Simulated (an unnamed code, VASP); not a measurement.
Two plane-wave programs on C

The input INCAR:

```
SYSTEM = C
ALGO = Normal ; EDIFF = 1E-6
ENCUT = 600 ; GGA = CA
GGA_COMPAT = .False. ; ISIF = 2
ISMEAR = 0 ; LASPH = .True.
LCHARG = .False. ; LREAL = .False.
LWAVE = .False. ; NBANDS = 16
NELM = 120 ; PREC = Accurate
SIGMA = 0.01
```

Contents of KPOINTS:

```
k-points
0
Gamma
  9 9 6
  0 0 0
```

The input POSCAR:

```
C
1.0
    2.4582055290      0.0000000000      0.0000000000
   -1.2291027645      2.1288684358      0.0000000000
    0.0000000000      0.0000000000      4.0945232323
C
4
Direct
    0.3333333333      0.6666666667     -0.0000515829
    0.6666666667      0.3333333333      0.4999484171
    0.3333333333      0.6666666667      0.3740515829
    0.6666666667      0.3333333333      0.8740515829
```

Input for the unnamed code:

```yaml
crystal:
  lattice:
    - [2.458205529, 0.0, 0.0]
    - [-1.2291027645, 2.1288684358, 0.0]
    - [0.0, 0.0, 4.0945232323]
  atoms:
    - { symbol: C, position: [0.3333333333, 0.6666666667, -5.15829e-05] }
    - { symbol: C, position: [0.6666666667, 0.3333333333, 0.4999484171] }
    - { symbol: C, position: [0.3333333333, 0.6666666667, 0.3740515829] }
    - { symbol: C, position: [0.6666666667, 0.3333333333, 0.8740515829] }
basis:
  ecutwfc: 420
kpoints:
  mp_grid: { grid: [9, 9, 6] }
  band_path:
    path:
      - [0.0, 0.0, 0.0]
      - [0.0, 0.0, 0.0]
      - [0.0, 0.0, 0.0]
      - [0.0, 0.0, 0.0]
      - [0.0, 0.0, 0.0]
      - [0.0, 0.0, 0.0]
      - [0.0, 0.0, 0.0]
      - [0.0, 0.0, 0.0]
      - [0.0, 0.0, 0.0]
      - [0.0, 0.0, 0.0]
      - [0.0, 0.0, 0.0]
      - [0.0, 0.0, 0.0]
      - [0.0, 0.0, 0.0]
      - [0.0, 0.0, 0.0]
      - [0.0, 0.0, 0.0]
      - [0.0, 0.0, 0.0]
      - [0.0, 0.0, 0.0]
      - [0.0, 0.0, 0.0]
      - [0.0, 0.0, 0.0]
      - [0.0, 0.0, 0.0]
      - [0.0, 0.0, 0.0]
      - [0.0, 0.0, 0.0]
      - [0.0, 0.0, 0.0]
      - [0.0, 0.0, 0.0]
      - [0.0, 0.0, 0.0]
      - [0.0, 0.0, 0.0]
      - [0.3, 0.0, 0.0]
      - [0.3166666667, 0.0, 0.0]
      - [0.3333333333, 0.0, 0.0]
      - [0.35, 0.0, 0.0]
      - [0.3666666667, 0.0, 0.0]
      - [0.3833333333, 0.0, 0.0]
      - [0.4, 0.0, 0.0]
      - [0.4166666667, 0.0, 0.0]
      - [0.4333333333, 0.0, 0.0]
      - [0.45, 0.0, 0.0]
      - [0.4666666667, 0.0, 0.0]
      - [0.4833333333, 0.0, 0.0]
      - [0.5, 0.0, 0.0]
      - [0.5, 0.0, 0.0]
      - [0.5, 0.0, 0.0416666667]
      - [0.5, 0.0, 0.0833333333]
      - [0.5, 0.0, 0.125]
      - [0.5, 0.0, 0.1666666667]
      - [0.5, 0.0, 0.2083333333]
      - [0.5, 0.0, 0.25]
      - [0.5, 0.0, 0.2916666667]
      - [0.5, 0.0, 0.3333333333]
      - [0.5, 0.0, 0.375]
      - [0.5, 0.0, 0.4166666667]
      - [0.5, 0.0, 0.4583333333]
      - [0.5, 0.0, 0.5]
      - [0.3333333333, 0.3333333333, 0.0]
      - [0.3333333333, 0.3333333333, 0.0]
      - [0.3333333333, 0.3333333333, 0.0]
      - [0.3333333333, 0.3333333333, 0.0]
      - [0.3333333333, 0.3333333333, 0.0]
      - [0.3333333333, 0.3333333333, 0.0]
      - [0.3333333333, 0.3333333333, 0.0]
      - [0.3333333333, 0.3333333333, 0.0]
      - [0.3333333333, 0.3333333333, 0.0]
      - [0.3333333333, 0.3333333333, 0.0]
      - [0.3333333333, 0.3333333333, 0.0]
      - [0.3333333333, 0.3333333333, 0.0]
      - [0.3333333333, 0.3333333333, 0.0]
      - [0.0, 0.0, 0.5]
      - [0.0, 0.0, 0.5]
      - [0.0, 0.0, 0.5]
      - [0.0, 0.0, 0.5]
      - [0.0, 0.0, 0.5]
      - [0.0, 0.0, 0.5]
      - [0.0, 0.0, 0.5]
      - [0.0, 0.0, 0.5]
      - [0.0, 0.0, 0.5]
      - [0.0, 0.0, 0.5]
      - [0.0, 0.0, 0.5]
      - [0.0, 0.0, 0.5]
      - [0.0, 0.0, 0.5]
    npoints: 1
hamiltonian:
  xc: lda
  pseudopotentials: { kind: paw, paw: { folder: soft_1 } }
scf:
  occupations: { method: fixed }
  n_extra_bands: 6
output:
  eigenvalues: true
```

Alike in both runs: task single point; functional LDA; k mesh 9 × 9 × 6; no spin polarisation.

```csv
,VASP,unnamed code
version,VASP 6.6.1,unnamed code
potentials or method,"VASP PAW LDA potentials, release 64 (C)","scalar-relativistic, plane waves, PAW"
plane-wave cutoff (eV),600,420
occupations,"gaussian, width 0.01 eV",fixed
valence electrons in the cell,16,16
```

|  | VASP | unnamed code | unnamed code less VASP |
| --- | --- | --- | --- |
| gap on the k mesh at the Fermi level (eV) | 2.88 | 2.91 | +0.023 |
| least direct gap on the mesh (eV) | 5.01 | 5.01 | +0.004 |

The unnamed code warns that its potentials were made for another functional, while VASP's fit it. LDA's correlation is that of Perdew and Zunger in VASP and of Perdew and Wang (1992) in the unnamed code.

How long it took:

|  | unnamed code | VASP |
| --- | --- | --- |
| wall time | 0.52 s | not given |
| run on | 4 threads | 1 core |
| processor | Arm Neoverse V1 | Intel Xeon Platinum 8375C (Ice Lake) |
| launch command | `dft run input.yaml --threads 4 --pin off --max-ram 10240MiB --backend cpu --events-out ev --progress --plain --runs-dir out` | `mpirun -np 1 vasp_std > vasp.out` |

Each run was timed once on a shared host, so it is rough. A run may also have computed things that aren't shown. The unnamed code was a development build.
